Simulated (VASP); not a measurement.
Cd3SO2, 6 atoms in the cell. The structure is orthorhombic, space group Cmmm (No. 65). The conventional cell has a = 4.940 Å, b = 4.954 Å, c = 9.487 Å, α = 90.00°, β = 90.00°, γ = 90.00°. Cd (site symmetry mm2) has 4 O at 2.47 to 2.48 Å and 1 S at 2.68 Å within 3.3 Å. Within 3.3 Å of Cd (site symmetry mmm) lie 4 S at 2.47 to 2.48 Å and 2 O at 2.54 Å. Within 3.3 Å of S (site symmetry mmm) lie 6 Cd at 2.47 to 2.68 Å. Within 3.3 Å of O (site symmetry mm2) lie 5 Cd at 2.47 to 2.54 Å. The cell was generated, and may not be a known phase.

| Property | Result |
| --- | --- |
| Program | VASP 6.6.1 |
| Task | single point |
| Functional | PBE |
| Potentials or basis | VASP PAW PBE potentials, release 64 (Cd, S, O) |
| Cutoff | 600 eV |
| k mesh | 3 × 3 × 2 |
| Occupations | gaussian, width 0.15 eV |
| Spin | no spin polarisation |
| Dipole correction | no |
| Further INCAR settings | ALGO = Normal; EDIFF = 1e-06; NBANDS = 36 |

Potentials or basis: VASP PAW PBE potentials, release 64 (Cd, S, O).

Launch:

```sh
$ cat potpaw_PBE.64/Cd/POTCAR potpaw_PBE.64/S/POTCAR potpaw_PBE.64/O/POTCAR > POTCAR
$ mpirun -np 1 vasp_std > vasp.out
```

Hardware: 1 thread of Intel Xeon 8481C, on a shared host.

**Question.** Estimate the wall time of this run.

**Answer.** Run time: 61 s on 1 thread of Intel Xeon 8481C, with other jobs on the host, peak memory 0.25 GiB. Counts: scf iterations 15, k points 8.
